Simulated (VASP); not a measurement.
# RuF2 in VASP: notebook, part 2 of 2

VASP 6.6.1.

### Step 3. Single point, r2SCAN

The input, POSCAR:

```
RuF2
1.0
    3.2271038191      0.0000000000      0.0000000000
   -1.6135519096      2.7947538880      0.0000000000
    0.0000000000      0.0000000000     28.4175832864
Ru F
1 2
Direct
    0.0000000000      0.0000000000      0.3167053267
    0.3333333333      0.6666666667      0.3516367207
    0.6666666667      0.3333333333      0.2817739328
```

The input, INCAR.step1:

```
SYSTEM = RuF2
PREC = Accurate ; ENCUT = 520
ISMEAR = 0 ; SIGMA = 0.01
LREAL = .False. ; LASPH = .True.
NELM = 80 ; LDIPOL = .True.
IDIPOL = 3 ; DIPOL = 0.5 0.5 0.317
NBANDS = 21 ; GGA = PE
ALGO = Normal ; EDIFF = 1E-4
LWAVE = .True. ; LCHARG = .False.
```

The input, INCAR.step2:

```
SYSTEM = RuF2
PREC = Accurate ; ENCUT = 520
EDIFF = 1E-6 ; ISMEAR = 0
SIGMA = 0.01 ; LREAL = .False.
LASPH = .True. ; NELM = 80
ALGO = Normal ; ISIF = 2
LWAVE = .False. ; LCHARG = .True.
LDIPOL = .True. ; IDIPOL = 3
DIPOL = 0.5 0.5 0.317 ; METAGGA = R2SCAN
LMIXTAU = .True. ; LELF = .True.
LVHAR = .True. ; LVACPOTAV = .True.
NBANDS = 21 ; ISTART = 1
```

The input, KPOINTS:

```
Automatic mesh
0
Gamma
  12 12 1
  0 0 0
```

Potentials or basis: VASP PAW PBE potentials, release 64 (Ru_pv, F).

Launch:

```sh
$ cat potpaw_PBE.64/Ru_pv/POTCAR potpaw_PBE.64/F/POTCAR > POTCAR
$ cp INCAR.step1 INCAR
$ mpirun -np 1 vasp_std > vasp.out
$ cp INCAR.step2 INCAR
$ mpirun -np 1 vasp_std > vasp.out
```

OUTCAR:

```text
SYSTEM = RuF2
   PREC = Accurate
   ENCUT = 520
   EDIFF = 1E-6
   ISMEAR = 0
   LREAL = .False.
   LASPH = .True.
   NELM = 80
   ISIF = 2
   METAGGA = R2SCAN
   ISTART = 1

 ion  position               nearest neighbor table
   1  0.000  0.000  0.317-   3 2.11   3 2.11   3 2.11   2 2.11   2 2.11   2 2.11
   2  0.333  0.667  0.352-   1 2.11   1 2.11   1 2.11
   3  0.667  0.333  0.282-   1 2.11   1 2.11   1 2.11

  LATTYP: Found a hexagonal cell.
 ALAT       =     3.2271038191
 C/A-ratio  =     8.8059092237

  Lattice vectors:

 A1 = (   3.2271038191,   0.0000000000,   0.0000000000)
 A2 = (  -1.6135519096,   2.7947538880,   0.0000000000)
 A3 = (   0.0000000000,   0.0000000000,  28.4175832864)

Analysis of symmetry for initial positions (statically):
=====================================================================
 Subroutine PRICEL returns:
 Original cell was already a primitive cell.

 Routine SETGRP: Setting up the symmetry group for a
 hexagonal supercell.

 Subroutine GETGRP returns: Found 12 space group operations
 (whereof  6 operations were pure point group operations)
 out of a pool of 24 trial point group operations.

The static configuration has the point symmetry C_3v.
 The point group associated with its full space group is D_3d.

Analysis of symmetry for dynamics (positions and initial velocities):
=====================================================================
 Subroutine PRICEL returns:
 Original cell was already a primitive cell.

 Routine SETGRP: Setting up the symmetry group for a
 hexagonal supercell.

 Subroutine GETGRP returns: Found 12 space group operations
 (whereof  6 operations were pure point group operations)
 out of a pool of 24 trial point group operations.

The dynamic configuration has the point symmetry C_3v.
 The point group associated with its full space group is D_3d.

 Subroutine INISYM returns: Found 12 space group operations
 (whereof  6 operations are pure point group operations),
 and found     1 'primitive' translations

----------------------------------------------------------------------------------------

                                     Primitive cell

  volume of cell :     256.2971

  direct lattice vectors                    reciprocal lattice vectors
     3.227103819  0.000000000  0.000000000     0.309875373  0.178906630  0.000000000
    -1.613551910  2.794753888  0.000000000     0.000000000  0.357813260  0.000000000
     0.000000000  0.000000000 28.417583286     0.000000000  0.000000000  0.035189481

  length of vectors
     3.227103819  3.227103819 28.417583286     0.357813260  0.357813260  0.035189481

  position of ions in fractional coordinates (direct lattice)
     0.000000000  0.000000000  0.316705327
     0.333333333  0.666666667  0.351636721
     0.666666667  0.333333333  0.281773933

  ion indices of the primitive-cell ions
   primitive index   ion index
                 1           1
                 2           2
                 3           3

----------------------------------------------------------------------------------------

[... 25 lines left out ...]
            Coordinates               Weight
  0.000000  0.000000  0.000000      1.000000
  0.083333  0.000000  0.000000      6.000000
  0.166667  0.000000  0.000000      6.000000
  0.250000 -0.000000  0.000000      6.000000
  0.333333 -0.000000  0.000000      6.000000
  0.416667 -0.000000  0.000000      6.000000
[... 11 lines left out ...]
  0.333333  0.250000  0.000000     12.000000
  0.333333  0.333333  0.000000      2.000000
   k-points           NKPTS =     19   k-points in BZ     NKDIM =     19   number of bands    NBANDS=     21
   number of dos      NEDOS =    301   number of ions     NIONS =      3
   total plane-waves  NPLWV = 124416
   dimension x,y,z NGX =    24 NGY =   24 NGZ =  216
   dimension x,y,z NGXF=    48 NGYF=   48 NGZF=  432
   ions per type =               1   2
   NGX,Y,Z   is equivalent  to a cutoff of  12.36, 12.36, 12.64 a.u.
   NGXF,Y,Z  is equivalent  to a cutoff of  24.73, 24.73, 25.27 a.u.
 SYSTEM =  RuF2
   PREC   = accura    normal or accurate (medium, high low for compatibility)
   ISTART =      1    job   : 0-new  1-cont  2-samecut
   ICHARG =      0    charge: 1-file 2-atom 10-const
   ISPIN  =      1    spin polarized calculation?
   LNONCOLLINEAR =      F non collinear calculations
   LSORBIT =      F    spin-orbit coupling
   LASPH  =      T    aspherical Exc in radial PAW
   ENCUT  =  520.0 eV  38.22 Ry    6.18 a.u.   6.00  6.00 52.84*2*pi/ulx,y,z
   NELM   =     80;   NELMIN=  2; NELMDL=  0     # of ELM steps
   EDIFF  = 0.1E-05   stopping-criterion for ELM
   LREAL  =      F    real-space projection
   EDIFFG = 0.1E-04   stopping-criterion for IOM
   NSW    =      0    number of steps for IOM
   IBRION =     -1    ionic relax: 0-MD 1-quasi-New 2-CG
   NFREE  =      0    steps in history (QN), initial steepest desc. (CG)
   ISIF   =      2    stress and relaxation
   ISYM   =      2    0-nonsym 1-usesym 2-fastsym
   POTIM  = 0.5000    time-step for ionic-motion
   TEBEG  =    0.0;   TEEND  =   0.0 temperature during run
   PSTRESS=    0.0 pullay stress
   NELECT =      28.0000    total number of electrons
   NUPDOWN=      -1.0000    fix difference up-down
   EMIN   =  10.00;   EMAX   =-10.00  energy-range for DOS
   EFERMI =   0.00;   METHOD = LEGACY
   ISMEAR =     0;   SIGMA  =   0.01  broadening in eV -4-tet -1-fermi 0-gaus
   EFERMI_NEDOS =   21; number of points for ismear=-14 and -15
   IALGO  =     38    algorithm
   IMIX   =      4    mixing-type and parameters
     AMIX     =   0.40;   BMIX     =  1.00
     AMIX_MAG =   1.60;   BMIX_MAG =  1.00
  volume/ion in A,a.u.               =      85.43       576.53
  Fermi-wavevector in a.u.,A,eV,Ry     =   0.782612  1.478922  8.333309  0.612481
  Thomas-Fermi vector in A             =   1.886371
   LORBIT       =      0    0 simple, 1 ext, 2 COOP (PROOUT), +10 PAW based schemes
   METAGGA = R2SCAN    functional components
   LHFCALC =     F    Hartree Fock is set to
   AEXX    =    0.0000 exact exchange contribution
   IVDW    =     0    specifies the selected vdW correction
   LEPSILON=     F    determine dielectric tensor
   LRPA    =     F    only Hartree local field effects (RPA)
 non-spin polarized calculation
 Gauss-broadening in eV      SIGMA  =   0.01
  energy-cutoff  :      520.00
  volume of cell :      256.30
 maximum number of plane-waves:      6990
   NGX = 13   NGY = 13   NGZ =105

 dipolmoment           0.000000      0.000000      0.000000 electrons x Angstroem

 number of electron      28.0000013 magnetization

 dipolmoment           0.000000      0.000000     -0.000001 electrons x Angstroem

 Free energy of the ion-electron system (eV)
  ---------------------------------------------------
  ext. energy  EPLUGINS =         0.00000000
  ---------------------------------------------------
  free energy    TOTEN  =       -35.05593601 eV

  energy without entropy =      -35.05593601  energy(sigma->0) =      -35.05593601

 E-fermi :  -3.8596     XC(G=0):  -1.8609

 val. band max:       -3.9351545807   @ k =   0.0000   0.0000   0.0000
 cond. band min:      -2.4353290014   @ k =   0.4167  -0.0000   0.0000
 fundamental gap:      1.4998255793
 Fermi energy:        -3.8595736668

 k-point     1 :       0.0000    0.0000    0.0000
  band No.  band energies     occupation
      1     -47.5625      2.00000
      2     -47.5625      2.00000
      3     -47.3139      2.00000
      4     -30.7253      2.00000
      5     -30.0813      2.00000
      6     -12.0398      2.00000
[... 445 lines left out ...]
     20       6.3697      0.00000
     21       6.6769      0.00000

------------------------ aborting loop because EDIFF is reached ----------------------------------------

 vacuum level on the upper side and lower side of the slab       (xc-potential included)        -0.013        -0.014

  FORCE on cell =-STRESS in cart. coord.  units (eV):
  Direction    XX          YY          ZZ          XY          YZ          ZX
  --------------------------------------------------------------------------------------
  -------------------------------------------------------------------------------------
  Total        0.2677590      0.2677590      0.0428981     -0.0000000      0.0000000      0.0000000
  in kB        1.6738285      1.6738285      0.2681665     -0.0000000      0.0000000      0.0000000
  external PRESSURE =       1.2052745 kB  Pullay stress =       0.0000000 kB

 VOLUME and BASIS-vectors are now :
 -----------------------------------------------------------------------------
  energy-cutoff  :      520.00
  volume of cell :      256.30
      direct lattice vectors                 reciprocal lattice vectors
     3.227103819  0.000000000  0.000000000     0.309875373  0.178906630  0.000000000
    -1.613551910  2.794753888  0.000000000     0.000000000  0.357813260  0.000000000
     0.000000000  0.000000000 28.417583286     0.000000000  0.000000000  0.035189481

 POSITION                                       TOTAL-FORCE (eV/Angst)
 -----------------------------------------------------------------------------------
      0.00000      0.00000      9.00000         0.000000      0.000000     -0.000000
     -0.00000      1.86317      9.99267        -0.000000      0.000000      0.069917
      1.61355      0.93158      8.00733         0.000000     -0.000000     -0.069917
 -----------------------------------------------------------------------------------
    total drift:                               -0.000000      0.000000     -0.000126

  FREE ENERGIE OF THE ION-ELECTRON SYSTEM (eV)
  ---------------------------------------------------
  free  energy   TOTEN  =       -35.0559360143 eV

  energy  without entropy=      -35.0559360143  energy(sigma->0) =      -35.05593601

 vacuum level on the upper side and lower side of the slab         1.500         1.500
```

Run time: 20 min. Hardware: 1 thread of Oxide Virtual Turin-like, shared host; peak memory 0.4 GiB.

Results:

| Quantity | Value |
| --- | --- |
| Free energy | -35.0559 eV |
| Largest force | 0.070 eV/Å |
| Band gap on the k mesh | 1.50 eV (least direct gap 1.76 eV) |
| Ionisation potential of the upper face | 5.44 eV |

Forces on the atoms (eV/Å):
```
Ru   0.000  0.000  0.000
F    0.000  0.000  0.070
F    0.000  0.000 -0.070
```

Levels at points of the mesh, in eV from the valence-band top:
```
           k point  band 11  band 12  band 13  band 14  band 15  band 16  band 17  band 18
(0.00, 0.00, 0.00)    -6.00    -0.99    -0.99     0.00     2.31     2.31     3.02     5.00
(0.50, 0.00, 0.00)    -6.16    -1.00    -0.40    -0.25     1.51     2.37     8.14     9.01
```

Caveat: the PAW data sets were made with another functional, which shifts forces and pressure a little.
